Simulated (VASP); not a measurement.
La:

```
La
1.0
    -2.10700    2.10700    2.10700
     2.10700   -2.10700    2.10700
     2.10700    2.10700   -2.10700
La
1
Direct
  0.00000 0.00000 0.00000
```

This isn't the form of La at room conditions, which is double hcp.

* Program: VASP 6.6.1
* Task: relaxation of cell and atoms
* Functional: BLYP
* Potentials or basis: VASP PAW PBE potentials, release 64 (La)
* Cutoff: 500 eV
* k mesh: 11 × 11 × 11
* Occupations: fermi-dirac, width 0.1 eV
* Spin: no spin polarisation

At the start: pressure 2.4 GPa; volume 37.42 Å³/atom.

Problem. How do energy, volume and symmetry change on relaxing?

Solution. Over 3 steps the energy falls by 22.6 meV/atom and the volume is 40.67 Å³/atom (+8.7 %); space group Im-3m (No. 229, to 0.1 Å) before and after.

Step by step:
| step | energy change (eV) | largest force (eV/Å) | pressure (GPa) | volume (Å³) |
| --- | --- | --- | --- | --- |
| 1 | 0.0000 | 0.0000 | 2.35 | 37.42 |
| 2 | -0.0225 | 0.0000 | 0.12 | 40.47 |
| 3 | -0.0226 | 0.0000 | -0.01 | 40.67 |

Final structure:
```
La
1.0
    -2.16640    2.16640    2.16640
     2.16640   -2.16640    2.16640
     2.16640    2.16640   -2.16640
La
1
Cartesian
  0.0000 0.0000 0.0000
```

Caveat: the PAW data sets were made with another functional, which shifts forces and pressure a little.

The BLYP cell relaxation behind this took 8.9 min of wall time on one MPI rank of Intel Xeon 8481C. Command: `mpirun -np 1 vasp_std > vasp.out`. The host was shared, so the time is rough.
